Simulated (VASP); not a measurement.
# CoO (C2) in VASP: single point with PBE+U

Aim: the single point of CoO with PBE+U.

Everything below comes from runs of VASP 6.6.1. Logs are shortened: lines on timing, memory, paths and dates and some standing lists are left out, and cuts for length are marked.

## 1. The cell of the first run

Symmetry: C2, No. 5, monoclinic system. Conventional cell: a = 5.180 Å, b = 3.011 Å, c = 2.996 Å, α = 90.00°, β = 124.92°, γ = 90.00°. Within 2.8 Å of Co (site symmetry 2) lie 6 O at 2.09 to 2.16 Å. Within 2.8 Å of O (site symmetry 2) lie 6 Co at 2.09 to 2.16 Å.

## 2. Single point, PBE+U, collinear spin, ferromagnetic start

File INCAR:

```
SYSTEM = CoO
  ALGO = Normal
  EDIFF = 1E-6
  ENCUT = 700
  GGA = PE
  GGA_COMPAT = .False.
  ISIF = 2
  ISMEAR = 0
  ISPIN = 2
  LASPH = .True.
  LCHARG = .False.
  LDAU = .True.
  LDAUJ = 0 0
  LDAUL = 2 -1
  LDAUPRINT = 1
  LDAUTYPE = 2
  LDAUU = 3.32 0
  LMAXMIX = 4
  LORBIT = 11
  LREAL = .False.
  LWAVE = .False.
  MAGMOM = 2.6 0.23
  NBANDS = 22
  NELM = 200
  PREC = Accurate
  SIGMA = 0.05
```

File KPOINTS:

```
k-points
0
Gamma
  12 12 12
  0 0 0
```

File POSCAR:

```
CoO
1.0
    1.5054695445      0.8691832468      2.4399269062
   -1.5054695445      0.8691832468      2.4399269062
    0.0000000000     -1.7383664936      2.4399269062
Co O
1 1
Direct
    0.0166061147     -0.0166061147      0.0000000000
    0.5000000000      0.5000000000      0.5000000000
```

Potentials or basis: VASP PAW PBE potentials, release 64 (Co_sv, O).

The run is started by

```bash
$ cat potpaw_PBE.64/Co_sv/POTCAR potpaw_PBE.64/O/POTCAR > POTCAR
$ mpirun -np 1 vasp_std > vasp.out
```

OUTCAR:

```text
SYSTEM = CoO
   EDIFF = 1E-6
   ENCUT = 700
   GGA = PE
   ISIF = 2
   ISMEAR = 0
   ISPIN = 2
   LASPH = .True.
   LORBIT = 11
   LREAL = .False.
   NELM = 200
   PREC = Accurate

 ion  position               nearest neighbor table
   1  0.017  0.983  0.000-   2 2.09   2 2.09   2 2.12   2 2.12   2 2.16   2 2.16
   2  0.500  0.500  0.500-   1 2.09   1 2.09   1 2.12   1 2.12   1 2.16   1 2.16

  LATTYP: Found a trigonal (rhomboedric) cell.
 ALAT       =     2.9958573687
 COS(alpha) =     0.4949531368

  Lattice vectors:

 A1 = (   1.5054695445,   0.8691832468,   2.4399269062)
 A2 = (  -1.5054695445,   0.8691832468,   2.4399269062)
 A3 = (   0.0000000000,  -1.7383664936,   2.4399269062)

Analysis of symmetry for initial positions (statically):
=====================================================================
 Subroutine PRICEL returns:
 Original cell was already a primitive cell.

 Routine SETGRP: Setting up the symmetry group for a
 trigonal (rhombohedral) supercell.

 Subroutine GETGRP returns: Found  2 space group operations
 (whereof  2 operations were pure point group operations)
 out of a pool of 12 trial point group operations.

The static configuration has the point symmetry C_2 .

Analysis of symmetry for dynamics (positions and initial velocities):
=====================================================================
 Subroutine PRICEL returns:
 Original cell was already a primitive cell.

 Routine SETGRP: Setting up the symmetry group for a
 trigonal (rhombohedral) supercell.

 Subroutine GETGRP returns: Found  2 space group operations
 (whereof  2 operations were pure point group operations)
 out of a pool of 12 trial point group operations.

The dynamic configuration has the point symmetry C_2 .

Analysis of structural, dynamic, and magnetic symmetry:
=====================================================================
 Subroutine PRICEL returns:
 Original cell was already a primitive cell.

 Routine SETGRP: Setting up the symmetry group for a
 trigonal (rhombohedral) supercell.

 Subroutine GETGRP returns: Found  2 space group operations
 (whereof  2 operations were pure point group operations)
 out of a pool of 12 trial point group operations.

The overall configuration has the point symmetry C_2 .

 Subroutine INISYM returns: Found  2 space group operations
 (whereof  2 operations are pure point group operations),
 and found     1 'primitive' translations

----------------------------------------------------------------------------------------

                                     Primitive cell

  volume of cell :      19.1563

  direct lattice vectors                    reciprocal lattice vectors
     1.505469544  0.869183247  2.439926906     0.332122295  0.191750896  0.136616114
    -1.505469544  0.869183247  2.439926906    -0.332122295  0.191750896  0.136616114
     0.000000000 -1.738366494  2.439926906     0.000000000 -0.383501793  0.136616114

  length of vectors
     2.995857369  2.995857369  2.995857369     0.407108816  0.407108816  0.407108816

  position of ions in fractional coordinates (direct lattice)
     0.016606115  0.983393885  0.000000000
     0.500000000  0.500000000  0.500000000

  ion indices of the primitive-cell ions
   primitive index   ion index
                 1           1
                 2           2

----------------------------------------------------------------------------------------

 KPOINTS: k-points

Automatic generation of k-mesh.
 Grid dimensions read from file:
 generate k-points for:   12   12   12

 Generating k-lattice:

[... 58 lines left out ...]
   LASPH  =      T    aspherical Exc in radial PAW
   ENCUT  =  700.0 eV  51.45 Ry    7.17 a.u.   6.46  6.46  6.46*2*pi/ulx,y,z
   NELM   =    200;   NELMIN=  2; NELMDL= -5     # of ELM steps
   EDIFF  = 0.1E-05   stopping-criterion for ELM
   LREAL  =      F    real-space projection
   EDIFFG = 0.1E-04   stopping-criterion for IOM
   NSW    =      0    number of steps for IOM
   IBRION =     -1    ionic relax: 0-MD 1-quasi-New 2-CG
   NFREE  =      0    steps in history (QN), initial steepest desc. (CG)
   ISIF   =      2    stress and relaxation
   ISYM   =      2    0-nonsym 1-usesym 2-fastsym
   POTIM  = 0.5000    time-step for ionic-motion
   TEBEG  =    0.0;   TEEND  =   0.0 temperature during run
   PSTRESS=    0.0 pullay stress
   NELECT =      23.0000    total number of electrons
   NUPDOWN=      -1.0000    fix difference up-down
   EMIN   =  10.00;   EMAX   =-10.00  energy-range for DOS
   EFERMI =   0.00;   METHOD = LEGACY
   ISMEAR =     0;   SIGMA  =   0.05  broadening in eV -4-tet -1-fermi 0-gaus
   EFERMI_NEDOS =   21; number of points for ismear=-14 and -15
   IALGO  =     38    algorithm
   IMIX   =      4    mixing-type and parameters
     AMIX     =   0.40;   BMIX     =  1.00
     AMIX_MAG =   1.60;   BMIX_MAG =  1.00
  volume/ion in A,a.u.               =       9.58        64.64
  Fermi-wavevector in a.u.,A,eV,Ry     =   1.739991  3.288106 41.192569  3.027568
  Thomas-Fermi vector in A             =   2.812726
   LORBIT       =     11    0 simple, 1 ext, 2 COOP (PROOUT), +10 PAW based schemes
 LDA+U is selected, type is set to LDAUTYPE =  2
   angular momentum for each species LDAUL =     2   -1
   U (eV)           for each species LDAUU =   3.3  0.0
   J (eV)           for each species LDAUJ =   0.0  0.0
   GGA     = PE    functional components
   LHFCALC =     F    Hartree Fock is set to
   AEXX    =    0.0000 exact exchange contribution
   IVDW    =     0    specifies the selected vdW correction
   LEPSILON=     F    determine dielectric tensor
   LRPA    =     F    only Hartree local field effects (RPA)
 spin polarized calculation
 Gauss-broadening in eV      SIGMA  =   0.05
  energy-cutoff  :      700.00
  volume of cell :       19.16
 maximum number of plane-waves:       845
 NGX is ok and might be reduce to    28

atom =   1  type =  1  l = 2

 onsite density matrix

spin component  1

  0.9357  0.0000  0.0000 -0.0140  0.0000
  0.0000  0.9456  0.0008  0.0000 -0.0144
  0.0000  0.0008  0.9216  0.0000  0.0012
 -0.0140  0.0000  0.0000  0.9452  0.0000
  0.0000 -0.0144  0.0012  0.0000  0.9354

spin component  2

  0.3994  0.0000  0.0000  0.1403  0.0000
  0.0000  0.1794 -0.0996  0.0000  0.1581
  0.0000 -0.0996  0.8565  0.0000 -0.0987
  0.1403  0.0000  0.0000  0.1569  0.0000
  0.0000  0.1581 -0.0987  0.0000  0.4295

 occupancies and eigenvectors

  o =  0.0928  v =  0.0000  0.0000  0.0000  0.0000  0.0000 -0.4159  0.0000  0.0000  0.9094  0.0000      0.0000  0.0000  0.0000  0.0000  0.0000  0.0000  0.0000  0.0000  0.0000  0.0000
  o =  0.0998  v =  0.0000  0.0000  0.0000  0.0000  0.0000  0.0000 -0.9072 -0.0652  0.0000  0.4156      0.0000  0.0000  0.0000  0.0000  0.0000  0.0000  0.0000  0.0000  0.0000  0.0000
  o =  0.4624  v =  0.0000  0.0000  0.0000  0.0000  0.0000  0.0000 -0.3768 -0.3134  0.0000 -0.8717      0.0000  0.0000  0.0000  0.0000  0.0000  0.0000  0.0000  0.0000  0.0000  0.0000
  o =  0.4636  v =  0.0000  0.0000  0.0000  0.0000  0.0000 -0.9094  0.0000  0.0000 -0.4159  0.0000      0.0000  0.0000  0.0000  0.0000  0.0000  0.0000  0.0000  0.0000  0.0000  0.0000
  o =  0.9032  v =  0.0000  0.0000  0.0000  0.0000  0.0000  0.0000  0.1871 -0.9474  0.0000  0.2598      0.0000  0.0000  0.0000  0.0000  0.0000  0.0000  0.0000  0.0000  0.0000  0.0000
  o =  0.9211  v =  0.0000 -0.1889  0.9449  0.0000 -0.2672  0.0000  0.0000  0.0000  0.0000  0.0000      0.0000  0.0000  0.0000  0.0000  0.0000  0.0000  0.0000  0.0000  0.0000  0.0000
  o =  0.9257  v = -0.8128  0.0000  0.0000 -0.5826  0.0000  0.0000  0.0000  0.0000  0.0000  0.0000      0.0000  0.0000  0.0000  0.0000  0.0000  0.0000  0.0000  0.0000  0.0000  0.0000
  o =  0.9257  v = -0.0000 -0.5458 -0.3273 -0.0000 -0.7714  0.0000  0.0000  0.0000  0.0000  0.0000      0.0000  0.0000  0.0000  0.0000  0.0000  0.0000  0.0000  0.0000  0.0000  0.0000
  o =  0.9552  v = -0.5826 -0.0000  0.0000  0.8128  0.0000  0.0000  0.0000  0.0000  0.0000  0.0000      0.0000  0.0000  0.0000  0.0000  0.0000  0.0000  0.0000  0.0000  0.0000  0.0000
  o =  0.9558  v =  0.0000 -0.8164  0.0001 -0.0000  0.5775  0.0000  0.0000  0.0000  0.0000  0.0000      0.0000  0.0000  0.0000  0.0000  0.0000  0.0000  0.0000  0.0000  0.0000  0.0000

 number of electron      23.0000007 magnetization       3.0000099

 Free energy of the ion-electron system (eV)
  ---------------------------------------------------
  ext. energy  EPLUGINS =         0.00000000
  ---------------------------------------------------
  free energy    TOTEN  =       -11.21209764 eV

  energy without entropy =      -11.20934352  energy(sigma->0) =      -11.21072058

 E-fermi :   9.0549     XC(G=0): -12.7130

 val. band max:        9.0543939718   @ k =   0.3333   0.0833  -0.1667
 cond. band min:       9.0549981189   @ k =   0.2500  -0.0833  -0.2500
 fundamental gap:      0.0006041471
 Fermi energy:         9.0548591852

 spin component 1

 k-point     1 :       0.0000    0.0000    0.0000
  band No.  band energies     occupation
      1     -87.9919      1.00000
      2     -51.6276      1.00000
      3     -51.1598      1.00000
      4     -50.9289      1.00000
      5     -11.0646      1.00000
      6       4.0925      1.00000
[... 1193 lines left out ...]
     21      37.0174      0.00000
     22      39.1468      0.00000

 [... further k-points ...]
[... 5 lines left out ...]
  --------------------------------------------------------------------------------------
  -------------------------------------------------------------------------------------
  Total        0.5138070      0.2548201      0.2642518      0.0000000     -0.3235527      0.0000000
  in kB       42.9733539     21.3124226     22.1012674      0.0000000    -27.0610260      0.0000000
  external PRESSURE =      28.7956813 kB  Pullay stress =       0.0000000 kB

 VOLUME and BASIS-vectors are now :
 -----------------------------------------------------------------------------
  energy-cutoff  :      700.00
  volume of cell :       19.16
      direct lattice vectors                 reciprocal lattice vectors
     1.505469544  0.869183247  2.439926906     0.332122295  0.191750896  0.136616114
    -1.505469544  0.869183247  2.439926906    -0.332122295  0.191750896  0.136616114
     0.000000000 -1.738366494  2.439926906     0.000000000 -0.383501793  0.136616114

 POSITION                                       TOTAL-FORCE (eV/Angst)
 -----------------------------------------------------------------------------------
     -1.45547      0.86918      2.43993        -0.241486      0.000000      0.000000
      0.00000      0.00000      3.65989         0.241486     -0.000000     -0.000000
 -----------------------------------------------------------------------------------
    total drift:                                0.000757      0.000000      0.000000

  FREE ENERGIE OF THE ION-ELECTRON SYSTEM (eV)
  ---------------------------------------------------
  free  energy   TOTEN  =       -11.2120976429 eV

  energy  without entropy=      -11.2093435217  energy(sigma->0) =      -11.21072058

 total charge

# of ion       s       p       d       tot
------------------------------------------
    1        2.146   6.067   6.680  14.893
    2        1.548   3.465   0.000   5.012
--------------------------------------------------
tot          3.694   9.532   6.680  19.905

 magnetization (x)

# of ion       s       p       d       tot
------------------------------------------
    1        0.014   0.011   2.657   2.682
    2        0.025   0.224   0.000   0.250
--------------------------------------------------
tot          0.039   0.235   2.657   2.932
```

Wall time 11 min (1 thread of Intel Xeon 6975P-C (Granite Rapids), shared host); peak memory 0.54 GiB.

What came out:

| Property | Result |
| --- | --- |
| Free energy | -11.2121 eV |
| Pressure | 2.9 GPa |
| Largest force | 0.241 eV/Å |
| Band gap on the k mesh | zero (filled and empty bands overlap) |
| Net moment | 3.00 μB per cell |
| Site moments | Co +2.68; O +0.25 μB |
| Valence electrons inside the program's atomic spheres | Co 14.89; O 5.01 |

Forces in eV/Å, atoms in the order of the input:
```
Co  -0.241  0.000  0.000
O    0.241  0.000  0.000
```

Stress tensor (GPa, compression positive):
```
 4.30  0.00  0.00
 0.00  2.13 -2.71
 0.00 -2.71  2.21
```

Levels at points of the mesh, in eV from the Fermi level:
Spin up:
```csv
k point,band 11,band 12,band 13,band 14,band 15,band 16
"(0.00, 0.00, 0.00)",-2.99,-2.92,-2.87,1.05,16.79,17.58
"(0.50, 0.00, 0.00)",-2.91,-0.59,-0.47,5.09,9.43,13.37
"(0.00, 0.00, 0.50)",-3.19,-0.55,-0.50,5.07,9.43,13.43
"(0.50, 0.50, 0.00)",-4.01,-3.81,-3.47,5.85,9.94,11.33
"(0.50, 0.00, 0.50)",-3.87,-3.80,-3.07,5.82,10.00,11.18
"(0.50, 0.50, 0.50)",-2.55,-0.59,-0.50,5.07,9.54,13.26
```
Spin down:
```csv
k point,band 7,band 8,band 9,band 10,band 11,band 12,band 13,band 14
"(0.00, 0.00, 0.00)",-2.55,-2.50,-2.29,-0.92,-0.92,1.24,1.57,1.58
"(0.50, 0.00, 0.00)",-4.45,-4.27,-1.30,0.02,0.43,3.70,3.99,5.35
"(0.00, 0.00, 0.50)",-4.45,-4.23,-1.38,0.00,0.43,3.68,3.97,5.38
"(0.50, 0.50, 0.00)",-3.88,-3.76,-3.02,-0.09,0.29,2.15,2.18,6.77
"(0.50, 0.00, 0.50)",-3.84,-3.77,-2.53,-0.78,0.30,1.86,2.44,6.75
"(0.50, 0.50, 0.50)",-4.48,-4.41,-1.05,0.29,0.33,3.66,3.90,5.35
```

Eigenvalues of the final occupation matrices:
```
    site  spin  trace               eigenvalues
site 1 d     1   4.68  0.92 0.93 0.93 0.96 0.96
site 1 d     2   2.02  0.09 0.10 0.46 0.46 0.90
```

Caveat: a cell with one magnetic atom can't hold antiferromagnetic order, which such compounds often take. The state reached can hang on the start; a lower one may exist.
